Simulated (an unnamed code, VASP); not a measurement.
# One calculation of MgO, two programs

```xyz
8
Lattice="4.1607 0.0000 0.0000 0.0000 -4.1607 0.0000 0.0000 0.0000 -4.1607" Properties=species:S:1:pos:R:3 pbc="T T T"
Mg   -0.3677   -4.5284   -4.5767
Mg    2.0804   -2.0804   -4.1607
Mg    2.0804   -4.1607   -2.0804
Mg    0.0000   -2.0804   -2.0804
O     2.0804    0.0000    0.0000
O     0.0000   -2.0804    0.0000
O     0.0000    0.0000   -2.0804
O     2.0804   -2.0804   -2.0804
```

Alike in both runs: task single point; functional LDA; k mesh 6 × 6 × 6; occupations gaussian, width 0.05 eV; no spin polarisation.

```csv
,VASP,unnamed code
version,VASP 6.6.1,unnamed code
potentials or method,"VASP PAW LDA potentials, release 64 (Mg, O), cutoff 520 eV","scalar-relativistic, plane waves, PAW"
valence electrons in the cell,32,64
```

|  | VASP | unnamed code | unnamed code less VASP |
| --- | --- | --- | --- |
| gap on the k mesh at the Fermi level (eV) | 4.84 | 4.85 | +0.003 |
| least direct gap on the mesh (eV) | 4.84 | 4.85 | +0.003 |
| pressure (GPa) | 11.4 | 12.5 | +1.15 |
| traceless stress, the component that is largest in VASP (GPa) | -2.62 | -2.41 | +0.208 |
| rms of the force components (eV/Å) | 1.798 | 1.735 | -0.0631 |

LDA's correlation is that of Perdew and Zunger in VASP and of Perdew and Wang (1992) in the unnamed code. Atom by atom the forces differ by 0.069 eV/Å (rms over components). VASP's potentials hold 32 valence electrons a cell and the unnamed code's 64, so a difference there can come from the potentials and not from the codes.

Cost of the runs:

|  | VASP | unnamed code |
| --- | --- | --- |
| wall time | not given | 17 s |
| run on | 1 core | 2 threads |
| processor | AMD EPYC 7571 | Arm Neoverse N1 |
| launch command | `mpirun -np 1 vasp_std > vasp.out` | `dft run input.yaml --threads 2 --pin off --max-ram 4096MiB --backend cpu --events-out ev --progress --plain --runs-dir out` |

Each run was timed once on a shared host, so it is rough. A run may also have computed things that aren't shown. The unnamed code was a development build. These times show the scale of the cost.
